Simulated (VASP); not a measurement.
# GaCu3As4 (Pm-3m) in VASP: notebook

Runs on GaCu3As4. Level: PBE. Tasks: single point, relaxation of cell and atoms.

Everything below comes from runs of VASP 6.6.1. Logs are shortened: lines on timing, memory, paths and dates and some standing lists are left out, and cuts for length are marked.

## Step 1: The cell of the first run

Symmetry: Pm-3m, No. 221, cubic system. Conventional cell: a = 5.176 Å, b = 5.176 Å, c = 5.176 Å, α = 90.00°, β = 90.00°, γ = 90.00°. Ga (site symmetry m-3m) has 6 As at 2.59 Å within 3.4 Å. Cu (site symmetry 4/mmm) has 6 As at 2.59 Å within 3.4 Å. As (site symmetry 4/mmm) has 2 Ga at 2.59 Å and 4 Cu at 2.59 Å within 3.4 Å. As (site symmetry m-3m) has 6 Cu at 2.59 Å within 3.4 Å.

## Step 2: Single point, PBE

INCAR

```
SYSTEM = GaCu3As4
  PREC = Accurate
  ENCUT = 520
  EDIFF = 1E-6
  ISMEAR = 0
  SIGMA = 0.1
  LREAL = .FALSE.
  LASPH = .TRUE.
  NELM = 60
  ALGO = Normal
  ISIF = 2
  LWAVE = .FALSE.
  LCHARG = .FALSE.
  GGA = PE
  NBANDS = 43
```

KPOINTS

```
regular mesh
0
G
  4 4 4
  0 0 0
```

POSCAR

```
GaCu3As4
1.0
    5.1765000000      0.0000000000      0.0000000000
    0.0000000000      5.1765000000      0.0000000000
    0.0000000000      0.0000000000      5.1765000000
Ga Cu As
1 3 4
Direct
    0.5000000000      0.5000000000      0.5000000000
    0.5000000000      0.0000000000      0.0000000000
    0.0000000000      0.5000000000      0.0000000000
    0.0000000000      0.0000000000      0.5000000000
    0.0000000000      0.5000000000      0.5000000000
    0.5000000000      0.0000000000      0.5000000000
    0.5000000000      0.5000000000      0.0000000000
    0.0000000000      0.0000000000      0.0000000000
```

Potentials or basis: VASP PAW PBE potentials, release 64 (Ga_d, Cu, As).

Launch:

```console
$ cat potpaw_PBE.64/Ga_d/POTCAR potpaw_PBE.64/Cu/POTCAR potpaw_PBE.64/As/POTCAR > POTCAR
$ mpirun -np 1 vasp_std > vasp.out
```

OUTCAR:

```text
SYSTEM = GaCu3As4
   PREC = Accurate
   ENCUT = 520
   EDIFF = 1E-6
   ISMEAR = 0
   LREAL = .FALSE.
   LASPH = .TRUE.
   NELM = 60
   ISIF = 2
   GGA = PE

 ion  position               nearest neighbor table
   1  0.500  0.500  0.500-   5 2.59   6 2.59   7 2.59   7 2.59   6 2.59   5 2.59
   2  0.500  0.000  0.000-   6 2.59   7 2.59   8 2.59   6 2.59   7 2.59   8 2.59
   3  0.000  0.500  0.000-   5 2.59   7 2.59   8 2.59   5 2.59   8 2.59   7 2.59
   4  0.000  0.000  0.500-   5 2.59   6 2.59   8 2.59   8 2.59   5 2.59   6 2.59
   5  0.000  0.500  0.500-   1 2.59   3 2.59   4 2.59   3 2.59   4 2.59   1 2.59
   6  0.500  0.000  0.500-   1 2.59   2 2.59   4 2.59   2 2.59   1 2.59   4 2.59
   7  0.500  0.500  0.000-   1 2.59   2 2.59   3 2.59   1 2.59   2 2.59   3 2.59
   8  0.000  0.000  0.000-   2 2.59   3 2.59   4 2.59   4 2.59   3 2.59   2 2.59

  LATTYP: Found a simple cubic cell.
 ALAT       =     5.1765000000

  Lattice vectors:

 A1 = (   5.1765000000,   0.0000000000,   0.0000000000)
 A2 = (   0.0000000000,   5.1765000000,   0.0000000000)
 A3 = (   0.0000000000,   0.0000000000,   5.1765000000)

Analysis of symmetry for initial positions (statically):
=====================================================================
 Subroutine PRICEL returns:
 Original cell was already a primitive cell.

 Routine SETGRP: Setting up the symmetry group for a
 simple cubic supercell.

 Subroutine GETGRP returns: Found 48 space group operations
 (whereof 48 operations were pure point group operations)
 out of a pool of 48 trial point group operations.

The static configuration has the point symmetry O_h .

Analysis of symmetry for dynamics (positions and initial velocities):
=====================================================================
 Subroutine PRICEL returns:
 Original cell was already a primitive cell.

 Routine SETGRP: Setting up the symmetry group for a
 simple cubic supercell.

 Subroutine GETGRP returns: Found 48 space group operations
 (whereof 48 operations were pure point group operations)
 out of a pool of 48 trial point group operations.

The dynamic configuration has the point symmetry O_h .

 Subroutine INISYM returns: Found 48 space group operations
 (whereof 48 operations are pure point group operations),
 and found     1 'primitive' translations

----------------------------------------------------------------------------------------

                                     Primitive cell

  volume of cell :     138.7103

  direct lattice vectors                    reciprocal lattice vectors
     5.176500000  0.000000000  0.000000000     0.193180721  0.000000000  0.000000000
     0.000000000  5.176500000  0.000000000     0.000000000  0.193180721  0.000000000
     0.000000000  0.000000000  5.176500000     0.000000000  0.000000000  0.193180721

  length of vectors
     5.176500000  5.176500000  5.176500000     0.193180721  0.193180721  0.193180721

  position of ions in fractional coordinates (direct lattice)
     0.500000000  0.500000000  0.500000000
     0.500000000  0.000000000  0.000000000
     0.000000000  0.500000000  0.000000000
     0.000000000  0.000000000  0.500000000
     0.000000000  0.500000000  0.500000000
     0.500000000  0.000000000  0.500000000
     0.500000000  0.500000000  0.000000000
     0.000000000  0.000000000  0.000000000

  ion indices of the primitive-cell ions
   primitive index   ion index
                 1           1
                 2           2
                 3           3
                 4           4
                 5           5
                 6           6
                 7           7
                 8           8

----------------------------------------------------------------------------------------

 KPOINTS: regular mesh

Automatic generation of k-mesh.
 Grid dimensions read from file:
 generate k-points for:    4    4    4

 Generating k-lattice:

  Cartesian coordinates                     Fractional coordinates (reciprocal lattice)
     0.048295180  0.000000000  0.000000000     0.250000000  0.000000000  0.000000000
     0.000000000  0.048295180  0.000000000     0.000000000  0.250000000  0.000000000
     0.000000000  0.000000000  0.048295180     0.000000000  0.000000000  0.250000000

  Length of vectors
     0.048295180  0.048295180  0.048295180

  Shift w.r.t. Gamma in fractional coordinates (k-lattice)
     0.000000000  0.000000000  0.000000000

 Subroutine IBZKPT returns following result:
 ===========================================

 Found     10 irreducible k-points:

 Following reciprocal coordinates:
            Coordinates               Weight
  0.000000  0.000000  0.000000      1.000000
  0.250000  0.000000  0.000000      6.000000
  0.500000  0.000000  0.000000      3.000000
  0.250000  0.250000  0.000000     12.000000
  0.500000  0.250000  0.000000     12.000000
  0.500000  0.500000  0.000000      3.000000
  0.250000  0.250000  0.250000      8.000000
  0.500000  0.250000  0.250000     12.000000
  0.500000  0.500000  0.250000      6.000000
  0.500000  0.500000  0.500000      1.000000
   k-points           NKPTS =     10   k-points in BZ     NKDIM =     10   number of bands    NBANDS=     43
   number of dos      NEDOS =    301   number of ions     NIONS =      8
   total plane-waves  NPLWV =  64000
   dimension x,y,z NGX =    40 NGY =   40 NGZ =   40
   dimension x,y,z NGXF=    80 NGYF=   80 NGZF=   80
   ions per type =               1   3   4
   NGX,Y,Z   is equivalent  to a cutoff of  12.85, 12.85, 12.85 a.u.
   NGXF,Y,Z  is equivalent  to a cutoff of  25.69, 25.69, 25.69 a.u.
 SYSTEM =  GaCu3As4
   PREC   = accura    normal or accurate (medium, high low for compatibility)
   ISTART =      0    job   : 0-new  1-cont  2-samecut
   ICHARG =      2    charge: 1-file 2-atom 10-const
   ISPIN  =      1    spin polarized calculation?
   LNONCOLLINEAR =      F non collinear calculations
   LSORBIT =      F    spin-orbit coupling
   LASPH  =      T    aspherical Exc in radial PAW
   ENCUT  =  520.0 eV  38.22 Ry    6.18 a.u.   9.62  9.62  9.62*2*pi/ulx,y,z
   NELM   =     60;   NELMIN=  2; NELMDL= -5     # of ELM steps
   EDIFF  = 0.1E-05   stopping-criterion for ELM
   LREAL  =      F    real-space projection
   EDIFFG = 0.1E-04   stopping-criterion for IOM
   NSW    =      0    number of steps for IOM
   IBRION =     -1    ionic relax: 0-MD 1-quasi-New 2-CG
   NFREE  =      0    steps in history (QN), initial steepest desc. (CG)
   ISIF   =      2    stress and relaxation
   ISYM   =      2    0-nonsym 1-usesym 2-fastsym
   POTIM  = 0.5000    time-step for ionic-motion
   TEBEG  =    0.0;   TEEND  =   0.0 temperature during run
   PSTRESS=    0.0 pullay stress
   NELECT =      66.0000    total number of electrons
   NUPDOWN=      -1.0000    fix difference up-down
   EMIN   =  10.00;   EMAX   =-10.00  energy-range for DOS
   EFERMI =   0.00;   METHOD = LEGACY
   ISMEAR =     0;   SIGMA  =   0.10  broadening in eV -4-tet -1-fermi 0-gaus
   EFERMI_NEDOS =   21; number of points for ismear=-14 and -15
   IALGO  =     38    algorithm
   IMIX   =      4    mixing-type and parameters
     AMIX     =   0.40;   BMIX     =  1.00
     AMIX_MAG =   1.60;   BMIX_MAG =  1.00
  volume/ion in A,a.u.               =      17.34       117.01
  Fermi-wavevector in a.u.,A,eV,Ry     =   1.278066  2.415194 22.224471  1.633453
  Thomas-Fermi vector in A             =   2.410630
   LORBIT       =      0    0 simple, 1 ext, 2 COOP (PROOUT), +10 PAW based schemes
   GGA     = PE    functional components
   LHFCALC =     F    Hartree Fock is set to
   AEXX    =    0.0000 exact exchange contribution
   IVDW    =     0    specifies the selected vdW correction
   LEPSILON=     F    determine dielectric tensor
   LRPA    =     F    only Hartree local field effects (RPA)
 non-spin polarized calculation
 Gauss-broadening in eV      SIGMA  =   0.10
  energy-cutoff  :      520.00
  volume of cell :      138.71
 maximum number of plane-waves:      3771
 NGX is ok and might be reduce to    40

 number of electron      65.9999937 magnetization

 Free energy of the ion-electron system (eV)
  ---------------------------------------------------
  ext. energy  EPLUGINS =         0.00000000
  ---------------------------------------------------
  free energy    TOTEN  =       -31.74869264 eV

  energy without entropy =      -31.72835920  energy(sigma->0) =      -31.73852592

 E-fermi :   5.8011     XC(G=0): -10.9410

 val. band max:        5.7663837079   @ k =   0.2500   0.2500   0.0000
 cond. band min:       5.8567686797   @ k =   0.2500   0.0000   0.0000
 fundamental gap:      0.0903849717
 Fermi energy:         5.8010973342

 k-point     1 :       0.0000    0.0000    0.0000
  band No.  band energies     occupation
      1      -9.2843      2.00000
      2      -9.2843      2.00000
      3      -9.1399      2.00000
      4      -9.1399      2.00000
      5      -9.1399      2.00000
      6      -7.4529      2.00000
[... 35 lines left out ...]
     42      10.7117      0.00000
     43      10.7117      0.00000

 k-point     2 :       0.2500    0.0000    0.0000
  band No.  band energies     occupation
      1      -9.2834      2.00000
      2      -9.2684      2.00000
      3      -9.1413      2.00000
      4      -9.1413      2.00000
      5      -9.1399      2.00000
      6      -7.1642      2.00000
[... 35 lines left out ...]
     42      11.8471      0.00000
     43      11.8471      0.00000

 k-point     3 :       0.5000    0.0000    0.0000
  band No.  band energies     occupation
      1      -9.2825      2.00000
      2      -9.2530      2.00000
      3      -9.1427      2.00000
      4      -9.1427      2.00000
      5      -9.1399      2.00000
      6      -6.4904      2.00000
[... 35 lines left out ...]
     42      11.9005      0.00000
     43      12.3144      0.00000

 k-point     4 :       0.2500    0.2500    0.0000
  band No.  band energies     occupation
      1      -9.2756      2.00000
      2      -9.2585      2.00000
      3      -9.1430      2.00000
      4      -9.1413      2.00000
      5      -9.1413      2.00000
      6      -6.8838      2.00000
[... 35 lines left out ...]
     42      12.1107      0.00000
     43      12.3584      0.00000

 k-point     5 :       0.5000    0.2500    0.0000
  band No.  band energies     occupation
      1      -9.2731      2.00000
      2      -9.2436      2.00000
      3      -9.1446      2.00000
      4      -9.1426      2.00000
      5      -9.1412      2.00000
      6      -6.2304      2.00000
[... 35 lines left out ...]
     42      12.2239      0.00000
     43      12.4747      0.00000

 k-point     6 :       0.5000    0.5000    0.0000
  band No.  band energies     occupation
      1      -9.2682      2.00000
      2      -9.2300      2.00000
      3      -9.1465      2.00000
      4      -9.1426      2.00000
      5      -9.1426      2.00000
      6      -5.5703      2.00000
[... 35 lines left out ...]
     42      11.9701      0.00000
     43      12.9667      0.00000

 k-point     7 :       0.2500    0.2500    0.2500
  band No.  band energies     occupation
      1      -9.2579      2.00000
      2      -9.2579      2.00000
      3      -9.1430      2.00000
      4      -9.1428      2.00000
      5      -9.1428      2.00000
      6      -6.6139      2.00000
[... 35 lines left out ...]
     42      12.1017      0.00000
     43      12.8170      0.00000

 k-point     8 :       0.5000    0.2500    0.2500
  band No.  band energies     occupation
      1      -9.2574      2.00000
      2      -9.2405      2.00000
      3      -9.1446      2.00000
      4      -9.1444      2.00000
      5      -9.1428      2.00000
      6      -5.9910      2.00000
[... 35 lines left out ...]
     42      11.6803      0.00000
     43      11.8475      0.00000

 k-point     9 :       0.5000    0.5000    0.2500
  band No.  band energies     occupation
      1      -9.2491      2.00000
      2      -9.2300      2.00000
      3      -9.1463      2.00000
      4      -9.1444      2.00000
      5      -9.1444      2.00000
      6      -5.4066      2.00000
[... 35 lines left out ...]
     42      11.4836      0.00000
     43      11.4837      0.00000

 k-point    10 :       0.5000    0.5000    0.5000
  band No.  band energies     occupation
      1      -9.2300      2.00000
      2      -9.2300      2.00000
      3      -9.1461      2.00000
      4      -9.1461      2.00000
      5      -9.1461      2.00000
      6      -5.1863      2.00000
[... 35 lines left out ...]
     42      10.6112      0.00000
     43      10.6112      0.00000

------------------------ aborting loop because EDIFF is reached ----------------------------------------

  FORCE on cell =-STRESS in cart. coord.  units (eV):
  Direction    XX          YY          ZZ          XY          YZ          ZX
  --------------------------------------------------------------------------------------
  -------------------------------------------------------------------------------------
  Total       -1.2250732     -1.2250732     -1.2250732      0.0000000      0.0000000     -0.0000000
  in kB      -14.1502456    -14.1502456    -14.1502456      0.0000000      0.0000000     -0.0000000
  external PRESSURE =     -14.1502456 kB  Pullay stress =       0.0000000 kB

 VOLUME and BASIS-vectors are now :
 -----------------------------------------------------------------------------
  energy-cutoff  :      520.00
  volume of cell :      138.71
      direct lattice vectors                 reciprocal lattice vectors
     5.176500000  0.000000000  0.000000000     0.193180721  0.000000000  0.000000000
     0.000000000  5.176500000  0.000000000     0.000000000  0.193180721  0.000000000
     0.000000000  0.000000000  5.176500000     0.000000000  0.000000000  0.193180721

 POSITION                                       TOTAL-FORCE (eV/Angst)
 -----------------------------------------------------------------------------------
      2.58825      2.58825      2.58825         0.000000      0.000000      0.000000
      2.58825      0.00000      0.00000         0.000000      0.000000      0.000000
      0.00000      2.58825      0.00000         0.000000      0.000000      0.000000
      0.00000      0.00000      2.58825         0.000000      0.000000      0.000000
      0.00000      2.58825      2.58825         0.000000      0.000000      0.000000
      2.58825      0.00000      2.58825         0.000000      0.000000      0.000000
      2.58825      2.58825      0.00000         0.000000      0.000000      0.000000
      0.00000      0.00000      0.00000         0.000000      0.000000      0.000000
 -----------------------------------------------------------------------------------
    total drift:                               -0.000000      0.000000     -0.000000

  FREE ENERGIE OF THE ION-ELECTRON SYSTEM (eV)
  ---------------------------------------------------
  free  energy   TOTEN  =       -31.7486926368 eV

  energy  without entropy=      -31.7283592024  energy(sigma->0) =      -31.73852592
```

It took 41 s on 1 thread of Intel Xeon 6975P-C (Granite Rapids), shared host; peak memory 0.26 GiB.

What came out:

```
Free energy            : -31.7487 eV
Pressure               : -1.4 GPa
Band gap on the k mesh : zero (bands 33 and 34 overlap by 3.66 eV)
```

Levels at points of the mesh, in eV from the Fermi level:
```csv
k point,band 31,band 32,band 33,band 34,band 35,band 36,band 37,band 38
"(0.00, 0.00, 0.00)",-1.75,-1.66,-1.66,-1.66,0.71,0.71,0.88,0.88
"(0.50, 0.00, 0.00)",-1.27,-0.80,-0.69,-0.69,-0.37,-0.37,1.99,2.86
"(0.50, 0.50, 0.00)",-1.86,-1.40,0.15,1.50,1.50,1.71,3.15,3.63
"(0.50, 0.50, 0.50)",2.00,2.00,2.00,2.07,2.07,2.07,3.10,3.10
```

(Continued in part 2 of 2.)

The gap in the log of VASP goes by the Fermi energy; the results here count the filled bands.